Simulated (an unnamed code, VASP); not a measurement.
# Two plane-wave programs on BaHf

```
Ba Hf
1.0
     3.94061    0.00000    0.00000
    -1.97031    3.41267    0.00000
     0.00000    0.00000    3.84347
Ba Hf
1 1
Direct
  0.00000 0.00000 0.00000
  0.66667 0.33333 0.50000
```

Alike in both runs: task relaxation of cell and atoms; functional PBE; k mesh 6 × 6 × 4; occupations gaussian, width 0.1 eV; no spin polarisation.

|  | VASP | unnamed code |
| --- | --- | --- |
| version | VASP 6.6.1 | unnamed code |
| potentials or method | VASP PAW PBE potentials, release 64 (Ba_sv, Hf_pv), cutoff 600 eV | scalar-relativistic, plane waves, PAW |
| valence electrons in the cell | 20 | 36 |

|  | VASP | unnamed code | unnamed code less VASP |
| --- | --- | --- | --- |
| gap on the k mesh at the Fermi level, each at its own relaxed structure (eV) | none | none | - |
| relaxed volume (Å³/atom) | 31.74 | 31.07 | -0.674 |
| relaxed length of the cell vector where the two differ most in proportion (Å) | 3.445 | 3.411 | -0.0341 |

A gap of «none» marks a metal or a gap that the smearing closes. VASP's potentials hold 20 valence electrons a cell and the unnamed code's 36, so a difference there can come from the potentials and not from the codes.

The k mesh is coarse, so the values compare programs but aren't converged. Spin-orbit coupling is off throughout. Noted on VASP's run: the volume moved by over 15 %.

Run times:

|  | VASP | unnamed code |
| --- | --- | --- |
| wall time | not given | 54 s |
| run on | 1 core | 1 thread |
| processor | virtual AMD Turin | Arm Neoverse V2 |
| launch command | `mpirun -np 1 vasp_std > vasp.out` | `dft run input.yaml --threads 1 --pin off --max-ram 2560MiB --backend cpu --events-out ev --progress --plain --runs-dir out` |

Each run was timed once on a shared host, so it is rough. The unnamed code's time covers its whole relaxation, of 18 steps. The unnamed code was a development build. These times show the scale of the cost.
